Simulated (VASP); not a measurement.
A run of VASP 6.6.1:

INCAR

```
SYSTEM = Si64Ag
PREC = Accurate
ENCUT = 400
EDIFF = 1E-6
ISMEAR = -1
SIGMA = 0.05
LREAL = Auto
LASPH = .True.
NELM = 120
ALGO = Normal
ISIF = 2
LWAVE = .False.
LCHARG = .False.
GGA = PS
NBANDS = 172
NELECT = 266.0
ISYM = 0
GGA_COMPAT = .False.
```

Contents of KPOINTS:

```
Automatic mesh
0
Gamma
  1 1 1
  0.25 0.25 0.25
```

File POSCAR:

```
Si64Ag
1.0
   10.8655790000      0.0000000000      0.0000000000
    0.0000000000     10.8655790000      0.0000000000
    0.0000000000      0.0000000000     10.8655790000
Si Ag
64 1
Direct
    0.9994390000      0.9993740000      0.9995040000
    0.9986110000      0.9985010000      0.4986150000
    0.9986110000      0.4983990000      0.9987670000
    0.9995090000      0.5006360000      0.5007510000
    0.4984210000      0.9985030000      0.9987530000
    0.5007200000      0.9993910000      0.5007620000
    0.5007060000      0.5006750000      0.9995230000
    0.5092200000      0.5091150000      0.5093650000
    0.1243040000      0.1241910000      0.1244780000
    0.1195130000      0.1195870000      0.6298590000
    0.1195480000      0.6297180000      0.1197110000
    0.1248580000      0.6251610000      0.6254340000
    0.6296200000      0.1195790000      0.1196850000
    0.6252590000      0.1247480000      0.6254480000
    0.6252910000      0.6251730000      0.1249900000
    0.6325870000      0.6326510000      0.6327150000
    0.2483100000      0.2482910000      0.9988320000
    0.2425330000      0.2425370000      0.5059830000
    0.2503380000      0.7507690000      0.9986850000
    0.2489210000      0.7504910000      0.5010150000
    0.7506790000      0.2504260000      0.9987050000
    0.7505300000      0.2489010000      0.5010440000
    0.7498730000      0.7498750000      0.0001220000
    0.7518290000      0.7518590000      0.4990930000
    0.3744560000      0.3743980000      0.1205840000
    0.3758140000      0.3756660000      0.6292880000
    0.3748470000      0.8744400000      0.1251290000
    0.3751070000      0.8750870000      0.6249580000
    0.8746420000      0.3746830000      0.1251270000
    0.8751950000      0.3750350000      0.6249660000
    0.8749860000      0.8749280000      0.1249260000
    0.8755510000      0.8753660000      0.6258490000
    0.2484420000      0.9985630000      0.2484440000
    0.2503290000      0.9984730000      0.7508220000
    0.2426120000      0.5057870000      0.2425660000
    0.2490230000      0.5007870000      0.7507130000
    0.7507470000      0.9985050000      0.2503780000
    0.7499780000      0.9998980000      0.7500680000
    0.7506530000      0.5008370000      0.2490860000
    0.7518450000      0.4989650000      0.7518590000
    0.3743830000      0.1204810000      0.3745780000
    0.3746700000      0.1248230000      0.8747860000
    0.3756890000      0.6289970000      0.3759290000
    0.3750600000      0.6248740000      0.8752970000
    0.8745060000      0.1248160000      0.3749690000
    0.8748860000      0.1248610000      0.8752010000
    0.8751610000      0.6248780000      0.3752250000
    0.8754110000      0.6255490000      0.8756950000
    0.9985850000      0.2481700000      0.2485280000
    0.9984870000      0.2503350000      0.7509880000
    0.9985250000      0.7507650000      0.2504950000
    0.9999460000      0.7497280000      0.7501260000
    0.5058950000      0.2426530000      0.2427620000
    0.5008100000      0.2488140000      0.7507730000
    0.5008520000      0.7503580000      0.2491490000
    0.4989590000      0.7518230000      0.7519950000
    0.1205070000      0.3743490000      0.3744090000
    0.1249710000      0.3747500000      0.8747470000
    0.1249910000      0.8745630000      0.3748800000
    0.1248470000      0.8748990000      0.8750460000
    0.6292010000      0.3757720000      0.3759010000
    0.6248590000      0.3750820000      0.8751690000
    0.6248790000      0.8750920000      0.3750970000
    0.6256780000      0.8754630000      0.8756260000
    0.3774400000      0.3774420000      0.3777180000
```

Potentials or basis: VASP PAW PBE potentials, release 64 (Si, Ag).

Run with:

```bash
$ cat potpaw_PBE.64/Si/POTCAR potpaw_PBE.64/Ag/POTCAR > POTCAR
$ mpirun -np 1 vasp_std > vasp.out
```

Hardware: 1 thread of Intel Xeon 8259CL, with other jobs on the host.

Question: Estimate the wall time of this run.

Answer: Wall time 42 min on 1 thread of Intel Xeon 8259CL (shared host), peak memory 0.93 GiB. Counts: scf iterations 16, k points 4.
